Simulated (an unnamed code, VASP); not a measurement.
# Two plane-wave programs on As

INCAR

```
SYSTEM = As
  ALGO = Normal
  DIPOL = 0.5 0.5 0.631
  EDIFF = 1E-6
  ENCUT = 400
  GGA = PE
  GGA_COMPAT = .False.
  IDIPOL = 3
  ISIF = 2
  ISMEAR = 0
  IVDW = 12
  LASPH = .True.
  LCHARG = .True.
  LDIPOL = .True.
  LELF = .True.
  LREAL = .False.
  LVACPOTAV = .True.
  LVHAR = .True.
  LWAVE = .False.
  NBANDS = 22
  NELM = 120
  NELMDL = -8
  PREC = Accurate
  SIGMA = 0.04
```

File KPOINTS:

```
k-points
0
Gamma
  12 12 1
  0 0 0
```

Contents of POSCAR:

```
As
1.0
    3.6093869210      0.0000000000      0.0000000000
   -1.8046934605      3.1258207657      0.0000000000
    0.0000000000      0.0000000000     22.5000000000
As
2
Direct
    0.0000000000      0.0000000000      0.5998500319
    0.3333333333      0.6666666667      0.6614219425
```

Input for the unnamed code:

```yaml
crystal:
  lattice:
    - [3.609386921, 0.0, 0.0]
    - [-1.8046934605, 3.1258207657, 0.0]
    - [0.0, 0.0, 22.5]
  atoms:
    - { symbol: As, position: [0.0, 0.0, 0.5998500319] }
    - { symbol: As, position: [0.3333333333, 0.6666666667, 0.6614219425] }
basis:
  ecutwfc: 420
kpoints:
  mp_grid: { grid: [12, 12, 1] }
hamiltonian:
  xc: pbe
  dispersion: d3bj
scf:
  occupations: { method: gaussian, width: 0.04 }
  n_extra_bands: 6
  max_iter: 160
output:
  forces: true
  eigenvalues: true
efield:
  axis: 3
  dipole_correction: true
```

Alike in both runs: task single point; functional PBE; dispersion D3(BJ); k mesh 12 × 12 × 1; occupations gaussian, width 0.04 eV; no spin polarisation.

```csv
,VASP,unnamed code
version,VASP 6.6.1,unnamed code
potentials or method,"VASP PAW PBE potentials, release 64 (As_d)","scalar-relativistic, plane waves, PAW"
plane-wave cutoff (eV),400,420
valence electrons in the cell,30,30
```

|  | VASP | unnamed code | unnamed code less VASP |
| --- | --- | --- | --- |
| gap on the k mesh at the Fermi level (eV) | 1.67 | 1.66 | -0.003 |
| least direct gap on the mesh (eV) | 1.95 | 1.96 | +0.005 |
| rms of the force components (eV/Å) | 0.031 | 0.017 | -0.0138 |

Atom by atom the forces differ by 0.014 eV/Å (rms over components).

Time and hardware:

- unnamed code: 2 s of wall time on 2 threads of an AMD EPYC 9R45 (Zen 5), started by `dft run input.yaml --threads 2 --pin off --max-ram 5120MiB --backend cpu --events-out ev --progress --plain --runs-dir out`.

Each time is that of a single run on a shared host, so it is rough. A run may also have computed things that aren't shown. The unnamed code was a development build. These times show the scale of the cost.
